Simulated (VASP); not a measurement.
Write the native input for VASP 6.6.1 that does the following.

| Quantity | Value |
| --- | --- |
| Task | single point |
| Functional | LDA |
| Potentials or basis | VASP PAW LDA potentials, release 64 (Ca_sv, Tl_d, N) |
| Cutoff | 600 eV |
| k mesh | 5 × 5 × 5 |
| Occupations | fermi-dirac, width 0.1 eV |
| Spin | no spin polarisation |
| Dipole correction | no |
| Further INCAR settings | ALGO = Normal; EDIFF = 1e-06; NBANDS = 32 |

The structure of Ca3TlN lies in POSCAR:

```
Ca3TlN
1.0
    4.8698407256      0.0000000000      0.0000000000
    0.0000000000      4.8698407256      0.0000000000
    0.0000000000      0.0000000000      4.8698407256
Ca Tl N
3 1 1
Direct
    0.5000000000      0.5000000000      0.0000000000
    0.5000000000      0.0000000000      0.5000000000
    0.0000000000      0.5000000000      0.5000000000
    0.0000000000      0.0000000000      0.0000000000
    0.5000000000      0.5000000000      0.5000000000
```

One way to write it, as run:

INCAR

```
PREC = Accurate
ENCUT = 600
EDIFF = 1E-6
ISMEAR = -1
SIGMA = 0.1
LREAL = False
LASPH = True
NELM = 120
ALGO = Normal
ISIF = 2
LWAVE = False
LCHARG = False
GGA = CA
NBANDS = 32
GGA_COMPAT = False
```

KPOINTS

```
regular mesh
0
Gamma
  5 5 5
```

Potentials or basis: VASP PAW LDA potentials, release 64 (Ca_sv, Tl_d, N).

Run with:

```console
$ cat potpaw_LDA.64/Ca_sv/POTCAR potpaw_LDA.64/Tl_d/POTCAR potpaw_LDA.64/N/POTCAR > POTCAR
$ mpirun -np 1 vasp_std > vasp.out
```

It gave:

```
Pressure               : -1.8 GPa
Band gap on the k mesh : zero (bands 24 and 25 overlap by 1.43 eV)
```

Caveat: spin-orbit coupling is left out, which moves the levels of the heavy elements.

Run time: 93 s on 1 thread of Intel Xeon 8481C, with other jobs on the host, peak memory 0.22 GiB.
